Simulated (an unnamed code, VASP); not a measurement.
# Two plane-wave programs on Ge

```
Ge
1.0
     5.93000    0.00000    0.00000
     0.00000    5.93000    0.00000
     0.00000    0.00000    6.98000
Ge
12
Direct
  0.08990 0.08990 0.00000
  0.41010 0.58990 0.75000
  0.91010 0.91010 0.50000
  0.58990 0.41010 0.25000
  0.17234 0.36912 0.25950
  0.13088 0.67234 0.00950
  0.82766 0.63088 0.75950
  0.86912 0.32766 0.50950
  0.67234 0.13088 0.99050
  0.63088 0.82766 0.24050
  0.32766 0.86912 0.49050
  0.36912 0.17234 0.74050
```

Alike in both runs: functional PBE; k mesh 8 × 8 × 7; occupations fermi-dirac, width 0.02 eV; no spin polarisation.

The unnamed code relaxed the structure, and its values are those at the end. VASP's run is a single point on that final structure, the one shown.

```csv
,VASP,unnamed code
version,VASP 6.6.1,unnamed code
potentials or method,"VASP PAW PBE potentials, release 64 (Ge_d)","plane-wave PAW, scalar-relativistic"
plane-wave cutoff (eV),520,420
valence electrons in the cell,168,168
```

VASP gave:

```
pressure (GPa)                     : 2.9
rms of the force components (eV/Å) : 0.005
```

Task: What did the unnamed code give for the same quantities?

Result: Pressure (GPa): 3.0; rms of the force components (eV/Å): 0.005.

With one functional, cell and mesh, what is left measures potentials, basis and numerics. The unnamed code's warnings: stress scf threshold loose.

Cost of the runs:

- unnamed code: 52 s of wall time on 4 threads of an Intel Xeon Platinum 8488C (Sapphire Rapids), started by `dft run input.yaml --threads 4 --pin off --max-ram 8192MiB --backend cpu --events-out ev --progress --plain --runs-dir out`.

Each run was timed once on a shared host, so it is rough. The unnamed code's time covers its whole relaxation, of 3 steps. The unnamed code was a development build. These times show the scale of the cost.
